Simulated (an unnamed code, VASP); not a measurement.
# Two plane-wave programs on Ge

```
Ge
1.0
     5.36091    3.09512    1.24899
    -5.36091    3.09512    1.24899
     0.00000   -6.19024    1.24899
Ge
6
Direct
  0.80621 0.18515 0.80621
  0.19379 0.19379 0.81485
  0.18515 0.80621 0.80621
  0.81485 0.19379 0.19379
  0.80621 0.80621 0.18515
  0.19379 0.81485 0.19379
```

Alike in both runs: task relaxation of cell and atoms; functional PBE; k mesh 6 × 6 × 6; occupations gaussian, width 0.1 eV; no spin polarisation.

|  | VASP | unnamed code |
| --- | --- | --- |
| version | VASP 6.6.1 | unnamed code |
| potentials or method | VASP PAW PBE potentials, release 64 (Ge_d), cutoff 600 eV | scalar-relativistic, plane waves, PAW |
| valence electrons in the cell | 84 | 84 |

The unnamed code gave:

```
gap on the k mesh at the Fermi level, each at its own relaxed structure (eV) : none
relaxed volume (Å³/atom)                                                     : 24.01
relaxed length of the cell vector where the two differ most in proportion (Å)              : 6.693
```

Estimate VASP's values.

gap on the k mesh at the Fermi level, each at its own relaxed structure (eV): none; relaxed volume (Å³/atom): 24.14; relaxed length of the cell vector where the two differ most in proportion (Å): 6.704.

A gap of «none» marks a metal or a gap that the smearing closes.

Noted on VASP's run: the volume moved by over 15 %.

Run times:

|  | VASP | unnamed code |
| --- | --- | --- |
| wall time | not given | 75 s |
| run on | 1 core | 1 thread |
| processor | Intel Xeon 8259CL | Arm Neoverse V1 |
| launch command | `mpirun -np 1 vasp_std > vasp.out` | `dft run input.yaml --threads 1 --pin off --max-ram 2560MiB --backend cpu --events-out ev --progress --plain --runs-dir out` |

Each time is that of a single run on a shared host, so it is rough. The unnamed code's time covers its whole relaxation, of 5 steps. The unnamed code was a development build. These times show the scale of the cost.
